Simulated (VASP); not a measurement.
# Cd2TeO: relaxation of cell and atoms with PBE

Cd2TeO:

```
Cd Te O
1.0
     4.52890    0.00000    0.00000
     0.00000    4.52890    0.00000
     0.00000    0.00000    4.72059
Cd Te O
2 1 1
Cartesian
  2.2645 0.0000 2.3603
  0.0000 2.2645 2.3603
  2.2645 2.2645 0.0000
  0.0000 0.0000 2.3603
```

The cell was generated, and may not be a known phase.

- Program: VASP 6.6.1
- Task: relaxation of cell and atoms
- Functional: PBE
- Potentials or basis: VASP PAW PBE potentials, release 64 (Cd, Te, O)
- Cutoff: 600 eV
- k mesh: 3 × 3 × 3
- Occupations: gaussian, width 0.15 eV
- Spin: no spin polarisation
- Dipole correction: no
- Further INCAR settings: ALGO = Normal; EDIFF = 1e-07; IBRION = 2; EDIFFG = -0.08; NSW = 36; ISIF = 3

The relaxed volume is 22.87 Å³/atom and the relaxed cell is a = 4.554 Å, b = 4.554 Å, c = 4.411 Å, α = 90.00°, β = 90.00°, γ = 90.00°. The space group after relaxing (to 0.1 Å) is P4/mmm (No. 123) and the energy gained by relaxing is 25.0 meV/atom. The ionic steps are 4 and the pressure after relaxing is -0.2 GPa. The band gap on the k mesh is zero (bands 18 and 19 overlap by 0.30 eV).

Stress tensor (GPa, compression positive):
```
-0.12  0.00  0.00
 0.00 -0.12  0.00
 0.00  0.00 -0.23
```

Step by step:
| step | energy change (eV) | largest force (eV/Å) | pressure (GPa) | volume (Å³) |
| --- | --- | --- | --- | --- |
| 1 | 0.0000 | 0.0000 | -2.05 | 96.82 |
| 2 | -0.0715 | 0.0000 | -0.03 | 92.52 |
| 3 | -0.0812 | 0.0000 | 1.06 | 90.64 |
| 4 | -0.0998 | 0.0000 | -0.16 | 91.48 |

Final structure:
```
Cd Te O
1.0
     4.55413    0.00000    0.00000
     0.00000    4.55413    0.00000
     0.00000    0.00000    4.41088
Cd Te O
2 1 1
Direct
  0.50000 0.00000 0.50000
  0.00000 0.50000 0.50000
  0.50000 0.50000 0.00000
  0.00000 0.00000 0.50000
```

Levels at points of the mesh, in eV from the Fermi level:
```csv
k point,band 15,band 16,band 17,band 18,band 19,band 20,band 21,band 22
"(0.00, 0.00, 0.00)",-2.29,-0.64,-0.64,-0.51,-0.45,1.48,5.04,7.65
```

It took 50 s on 1 thread of Intel(R) Xeon(R) Processor (Emerald Rapids), with other jobs on the host, peak memory 0.24 GiB.

Caveat: the k points lie up to 0.47 Å⁻¹ apart in the final cell; semilocal functionals underestimate gaps, and a narrow one can read as zero; spin-orbit coupling is left out, which moves the levels of the heavy elements.
